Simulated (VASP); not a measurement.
Input of a VASP 6.6.1 run:

File INCAR:

```
SYSTEM = Co
ALGO = Normal ; EDIFF = 1E-6
ENCUT = 600 ; GGA_COMPAT = .False.
ISIF = 2 ; ISMEAR = 0
LASPH = .True. ; LCHARG = .True.
LELF = .True. ; LREAL = .False.
LVHAR = .True. ; LWAVE = .False.
NBANDS = 16 ; NELM = 120
PREC = Accurate ; SIGMA = 0.05
```

Contents of KPOINTS:

```
k-points
0
Gamma
  20 20 12
  0 0 0
```

The input POSCAR:

```
Co
1.0
    2.4294142863      0.0000000000      0.0000000000
   -1.2147071432      2.1039344882      0.0000000000
    0.0000000000      0.0000000000      3.9179372431
Co
2
Direct
    0.3333333333      0.6666666667      0.7500000000
    0.6666666667      0.3333333333      0.2500000000
```

Potentials or basis: VASP PAW LDA potentials, release 64 (Co).

Command:

```bash
$ cat potpaw_LDA.64/Co/POTCAR > POTCAR
$ mpirun -np 1 vasp_std > vasp.out
```

Question: Estimate the band gap on the k mesh.

Answer: Zero (bands 9 and 10 overlap by 1.63 eV).

Question: Predict the pressure.

Answer: -12.6 GPa.

Stress tensor (GPa, compression positive):
```
-12.48   0.00   0.00
  0.00 -12.48   0.00
  0.00   0.00 -12.75
```

Caveat: the cell stands under tension; the run has no spin polarisation. Spin polarisation is off, so any magnetic state and its effect on volume and gap are missing.

Time and hardware: the LDA single point behind this (2 atoms in its input) took 69 s of wall time on one MPI rank of virtual AMD Turin. The host was shared with other jobs, which can slow a run.
